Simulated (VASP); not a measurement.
Si (a cell with a defect): single point with PBE

System: Si (a cell with a defect).

```
CELL_PARAMETERS angstrom
0.00000 5.43000 5.43000
5.43000 0.00000 5.43000
5.43000 5.43000 0.00000
ATOMIC_POSITIONS crystal
Si 0.05700 0.98114 0.98121
Si 0.13473 0.12682 0.12685
Si 0.99034 0.01356 0.49814
Si 0.13424 0.12706 0.61211
Si 0.99062 0.49816 0.01337
Si 0.13470 0.61196 0.12691
Si 0.98954 0.49855 0.49845
Si 0.06640 0.64470 0.64449
Si 0.50651 0.00890 0.00960
Si 0.67904 0.10701 0.10681
Si 0.50604 0.00979 0.47442
Si 0.61848 0.15116 0.61448
Si 0.50656 0.47488 0.00962
Si 0.61875 0.61436 0.15157
Si 0.44463 0.51848 0.51874
Si 0.61753 0.61615 0.61588
Si 0.56394 0.81255 0.81227
```

```yaml
Program: VASP 6.6.1
Task: single point
Functional: PBE
Potentials_or_basis: VASP PAW PBE potentials, release 64 (Si)
Cutoff: 400 eV
k_mesh: 2 × 2 × 2
Occupations: gaussian, width 0.05 eV
Spin: no spin polarisation
Dipole_correction: no
Further_INCAR_settings: ALGO = Normal; EDIFF = 1e-06; NBANDS = 48
```

| Item | Value |
| --- | --- |
| Pressure | 4.7 GPa |
| Largest force | 0.028 eV/Å |
| Band gap on the k mesh | 0.04 eV |

Forces in eV/Å, atoms in the order of the input:
```
Si  -0.006 -0.005 -0.007
Si   0.004  0.006  0.009
Si   0.013 -0.008  0.006
Si   0.000 -0.008  0.009
Si   0.013  0.008 -0.006
Si   0.002  0.006 -0.012
Si  -0.018 -0.006 -0.002
Si  -0.005 -0.001 -0.007
Si   0.001  0.003  0.011
Si   0.003 -0.006 -0.003
Si   0.012  0.014 -0.001
Si   0.005  0.014 -0.011
Si   0.007  0.001 -0.004
Si  -0.004 -0.020  0.019
Si   0.003  0.000 -0.002
Si  -0.017  0.005  0.008
Si  -0.013 -0.002 -0.007
```

Stress tensor (GPa, compression positive):
```
 4.71  0.44  0.44
 0.44  4.67 -0.43
 0.44 -0.43  4.69
```

Levels at points of the mesh, in eV from the valence-band top:
```tsv
k point	band 31	band 32	band 33	band 34	band 35	band 36	band 37	band 38
(0.00, 0.00, 0.00)	-1.29	-0.62	-0.62	-0.44	0.04	0.05	0.35	0.35
(0.50, 0.00, 0.00)	-1.33	-1.20	-1.20	0.00	0.49	0.51	1.29	1.30
(0.00, 0.50, 0.00)	-1.33	-1.29	-0.78	-0.26	0.34	0.70	1.01	1.19
(0.00, 0.00, 0.50)	-1.33	-1.29	-0.78	-0.26	0.35	0.70	1.01	1.19
(0.50, 0.50, 0.50)	-1.32	-1.29	-0.78	-0.27	0.34	0.70	1.02	1.19
(0.50, 0.50, 0.00)	-1.80	-1.65	-0.35	-0.21	0.57	1.51	1.56	1.70
(0.00, 0.50, 0.50)	-1.80	-1.65	-0.35	-0.20	0.57	1.51	1.56	1.70
(0.50, 0.00, 0.50)	-1.80	-1.65	-0.34	-0.21	0.58	1.51	1.56	1.70
```

It used 100 s of CPU time on 1 thread of Intel Xeon 8481C, with other jobs on the host.

Caveat: the k points lie up to 0.50 Å⁻¹ apart.
